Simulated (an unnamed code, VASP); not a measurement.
# C: VASP beside the unnamed code

The input INCAR:

```
PREC = Accurate
ENCUT = 1300
EDIFF = 1E-6
ISMEAR = 0
SIGMA = 0.05
LREAL = F
LASPH = T
NELM = 120
ALGO = Normal
ISIF = 2
LWAVE = F
LCHARG = F
GGA = CA
NBANDS = 26
GGA_COMPAT = F
```

The input KPOINTS:

```
Automatic mesh
0
Gamma
  12 12 4
```

File POSCAR:

```
C
1.0
    2.4606208111      0.0000000000      0.0000000000
   -1.2303104055      2.1309601315      0.0000000000
    0.0000000000      0.0000000000      8.4056584863
C
8
Direct
    0.0000000000      0.0000000000      0.0987800240
    0.0000000000      0.0000000000      0.5987800240
    0.0000000000      0.0000000000      0.4012199760
    0.0000000000      0.0000000000      0.9012199760
    0.3333333333      0.6666666667      0.1510010552
    0.6666666667      0.3333333333      0.6510010552
    0.3333333333      0.6666666667      0.3489989448
    0.6666666667      0.3333333333      0.8489989448
```

Input for the unnamed code:

```yaml
crystal:
  lattice:
    - [2.4606208111, 0.0, 0.0]
    - [-1.2303104055, 2.1309601315, 0.0]
    - [0.0, 0.0, 8.4056584863]
  atoms:
    - { symbol: C, position: [0.0, 0.0, 0.098780024] }
    - { symbol: C, position: [0.0, 0.0, 0.598780024] }
    - { symbol: C, position: [0.0, 0.0, 0.401219976] }
    - { symbol: C, position: [0.0, 0.0, 0.901219976] }
    - { symbol: C, position: [0.3333333333, 0.6666666667, 0.1510010552] }
    - { symbol: C, position: [0.6666666667, 0.3333333333, 0.6510010552] }
    - { symbol: C, position: [0.3333333333, 0.6666666667, 0.3489989448] }
    - { symbol: C, position: [0.6666666667, 0.3333333333, 0.8489989448] }
basis:
  ecutwfc: 520.0
kpoints:
  mp_grid: { grid: [12, 12, 4] }
hamiltonian:
  xc: lda
  pseudopotentials: { kind: paw, paw: { folder: soft_1 } }
scf:
  occupations: { method: gaussian, width: 0.05 }
output:
  forces: true
  stress: true
  eigenvalues: true
```

Change from the starting cell: mode 21 frozen in at +0.048 Å, strain +e along z and -e/2 along x and y +0.0233.

Alike in both runs: task single point; functional LDA; k mesh 12 × 12 × 4; occupations gaussian, width 0.05 eV; no spin polarisation.

|  | VASP | unnamed code |
| --- | --- | --- |
| version | VASP 6.6.1 | unnamed code |
| potentials or method | VASP PAW LDA potentials, release 64 (C_h) | scalar-relativistic, plane waves, PAW |
| plane-wave cutoff (eV) | 1300 | 520 |
| valence electrons in the cell | 32 | 32 |

|  | VASP | unnamed code | unnamed code less VASP |
| --- | --- | --- | --- |
| gap on the k mesh at the Fermi level (eV) | 2.00 | 1.99 | -0.006 |
| least direct gap on the mesh (eV) | 2.00 | 1.99 | -0.006 |
| pressure (GPa) | 7.5 | 6.5 | -1.00 |
| traceless stress, the component that is largest in VASP (GPa) | -25.47 | -25.18 | +0.291 |
| rms of the force components (eV/Å) | 1.467 | 1.460 | -0.0074 |

The unnamed code warns that its potentials were made for another functional, while VASP's fit it. LDA's correlation is that of Perdew and Zunger in VASP and of Perdew and Wang (1992) in the unnamed code. Atom by atom the forces differ by 0.007 eV/Å (rms over components).

How long it took:

- unnamed code: 4.1 s of wall time on 2 threads of an Arm Neoverse N1, started by `dft run input.yaml --threads 2 --pin off --max-ram 4096MiB --backend cpu --events-out ev --progress --plain --runs-dir out`.

Each time is that of a single run on a shared host, so it is rough. A run may also have computed things that aren't shown. The unnamed code was a development build.
